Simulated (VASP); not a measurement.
MgO2:

```
Mg O
1.0
     4.82861    0.00000    0.00000
     0.00000    4.82861    0.00000
     0.00000    0.00000    4.82861
Mg O
4 8
Direct
  0.00000 0.00000 0.00000
  0.50000 0.00000 0.50000
  0.50000 0.50000 0.00000
  0.00000 0.50000 0.50000
  0.58942 0.91058 0.08942
  0.91058 0.08942 0.58942
  0.08942 0.58942 0.91058
  0.41058 0.41058 0.41058
  0.58942 0.58942 0.58942
  0.91058 0.41058 0.08942
  0.08942 0.91058 0.41058
  0.41058 0.08942 0.91058
```

Base run:

| Quantity | Value |
| --- | --- |
| Program | VASP 6.6.1 |
| Functional | PBEsol |
| Potentials or basis | VASP PAW PBE potentials, release 64 (Mg, O) |
| Cutoff | 600 eV |
| k mesh | 6 × 6 × 6 |
| Occupations | fermi-dirac, width 0.02 eV |
| Spin | no spin polarisation |

Its results: band gap on the k mesh 3.85 eV (least direct gap 3.98 eV); pressure 0.1 GPa; largest force 0.189 eV/Å.

Task: The run is repeated on the same cell with these changes: k mesh from 6 × 6 × 6 to 2 × 2 × 2; occupations from fermi-dirac, width 0.02 eV to gaussian, width 0.01 eV. What comes out?

Result: Band gap on the k mesh 3.91 eV (least direct gap 4.03 eV); pressure 0.2 GPa; largest force 0.189 eV/Å.

Caveats: some runs use coarse meshes; the PAW data sets were made with another functional, which shifts forces and pressure a little.

A k mesh can miss the band edges.

Run times: of two timed runs behind this (PBEsol single point; inputs of 12 atoms), the shorter needed 32 s of wall time and the longer 2.2 min, on one MPI rank of Intel Xeon 8481C. Launch command: `mpirun -np 1 vasp_std > vasp.out`. The hosts were shared, so the times are rough.
